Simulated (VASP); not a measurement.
Runs of VASP 6.6.1 on WS. Symmetry: Pm-3m, No. 221, cubic system. Conventional cell: a = 3.008 Å, b = 3.008 Å, c = 3.008 Å, α = 90.00°, β = 90.00°, γ = 90.00°. W (site symmetry m-3m) has 8 S at 2.60 Å and 6 W at 3.01 Å within 3.4 Å. S (site symmetry m-3m) has 8 W at 2.60 Å and 6 S at 3.01 Å within 3.4 Å. 

| task | level | cell | k mesh | cutoff (eV) | grid for exact exchange (PRECFOCK) | share of exact exchange | screening parameter | gap on the mesh (eV) | pressure (GPa) | relaxed volume (Å³/atom) |
| --- | --- | --- | --- | --- | --- | --- | --- | --- | --- | --- |
| relaxation of cell and atoms | PBEsol-based screened hybrid with 25 % exact exchange | relaxed | 5 × 5 × 5 | 600 | Normal | 0.25 | 0.207 1/Å | none | -0.1 | 12.96 |
| relaxation of cell and atoms | B3LYP | relaxed | 5 × 5 × 5 | 600 | Normal | 0.2 | - | none | -0.1 | (a) |
| electric field gradients | PBE | as given | 9 × 9 × 9 | 400 | - | - | - | none | 0.8 | - |
| single point | r2SCAN50 | as given | 5 × 5 × 5 | 520 | Normal | 0.5 | - | none | -17.8 | - |

Alike in all rows: potentials or basis VASP PAW PBE potentials, release 64 (W_sv, S); no spin polarisation; smearing fermi-dirac 0.05 eV.

**Question.** Estimate the missing entries.

**Answer.** (a) 13.91.

Caveats: some runs use coarse meshes; spin-orbit coupling is left out, which moves the levels of the heavy elements; the PAW data sets were made with another functional, which shifts forces and pressure a little (at least some runs).

A k mesh can miss the band edges, and the runs leave out spin-orbit coupling on W.

A gap of «none» marks levels without a gap at the run's occupations.

Cost: 4 timed runs behind this (inputs of 2 atoms) took 8.9 s to 64 min of wall time each, on one MPI rank of various AMD EPYC and Intel Xeon processors. Among them: r2SCAN50 single point, 24 min; B3LYP cell relaxation, 64 min. Launch command: `mpirun -np 1 vasp_std > vasp.out`. Each time covers all that its run computed. The hosts were shared with other jobs.
